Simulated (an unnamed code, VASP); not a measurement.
## AlIn2Sb2As: VASP beside the unnamed code

```
Al In Sb As
1.0
     4.26425    0.00000    0.00000
     0.00000    4.26425    0.00000
     0.00000    0.00000    7.53988
Al In Sb As
1 2 2 1
Direct
  0.50000 0.50000 0.00000
  0.00000 0.50000 0.00000
  0.50000 0.00000 0.00000
  0.00000 0.00000 0.24252
  0.00000 0.00000 0.75748
  0.50000 0.50000 0.50000
```

Change from the starting cell: species swapped into the Sr2CuSeO2 type (P4/mmm, No. 123).

Alike in both runs: task relaxation of cell and atoms; functional PBE; k mesh 4 × 4 × 2; occupations gaussian, width 0.1 eV; no spin polarisation.

|  | VASP | unnamed code |
| --- | --- | --- |
| version | VASP 6.6.1 | unnamed code |
| potentials or method | VASP PAW PBE potentials, release 64 (Al, In_d, Sb, As), cutoff 600 eV | scalar-relativistic, plane waves, PAW |
| valence electrons in the cell | 44 | 74 |

|  | VASP | unnamed code | unnamed code less VASP |
| --- | --- | --- | --- |
| gap on the k mesh at the Fermi level, each at its own relaxed structure (eV) | none | none | - |
| relaxed volume (Å³/atom) | 30.11 | 30.21 | +0.098 |
| relaxed cell length with the largest relative difference (Å) | 6.224 | 6.549 | +0.3245 |

A gap of «none» marks a metal or a gap that the smearing closes. One of these differences is far larger than is usual between the two programs; its cause wasn't traced. VASP's potentials hold 44 valence electrons a cell and the unnamed code's 74, so a difference there can come from the potentials and not from the codes.

The k mesh is coarse, so the values compare programs but aren't converged. Spin-orbit coupling is off throughout. Noted on VASP's run: the volume moved by over 15 %.

How long it took:

|  | VASP | unnamed code |
| --- | --- | --- |
| wall time | not given | 65 s |
| run on | 1 core | 1 thread |
| processor | Intel Xeon 6975P-C (Granite Rapids) | Arm Neoverse V2 |
| launch command | `mpirun -np 1 vasp_std > vasp.out` | `dft run input.yaml --threads 1 --pin off --max-ram 2560MiB --backend cpu --events-out ev --progress --plain --runs-dir out` |

Each run was timed once on a host shared with other jobs, which can slow it. The unnamed code's time covers its whole relaxation, of 12 steps. The unnamed code was a development build.
